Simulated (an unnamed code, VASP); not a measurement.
Two plane-wave programs on SnO2

```
CELL_PARAMETERS angstrom
3.06210 0.00000 0.00000
-1.53105 2.65185 0.00000
0.00000 0.00000 28.88642
ATOMIC_POSITIONS crystal
Sn 0.33333 0.66667 0.31157
O 0.66667 0.33333 0.35337
O 0.66667 0.33333 0.26976
```

Alike in both runs: task single point; functional PBE; k mesh 8 × 8 × 1; no spin polarisation.

|  | VASP | unnamed code |
| --- | --- | --- |
| version | VASP 6.6.1 | unnamed code |
| potentials or method | VASP PAW PBE potentials, release 64 (Sn_d, O) | plane waves |
| plane-wave cutoff (eV) | 520 | 420 |
| occupations | gaussian, width 0.01 eV | fixed |
| valence electrons in the cell | 26 | 26 |

|  | VASP | unnamed code | unnamed code less VASP |
| --- | --- | --- | --- |
| gap on the k mesh at the Fermi level (eV) | 0.65 | 0.68 | +0.035 |
| rms of the force components (eV/Å) | 0.339 | 0.304 | -0.0355 |

Atom by atom the forces differ by 0.036 eV/Å (rms over components).

Run times:

- unnamed code: 1.9 s of wall time on 4 threads of an Arm Neoverse V1, started by `dft run input.yaml --threads 4 --pin off --max-ram 4608MiB --backend cpu --events-out ev --progress --plain --runs-dir out`.

Each time is that of a single run on a shared host, so it is rough. A run may also have computed things that aren't shown. The unnamed code was a development build.
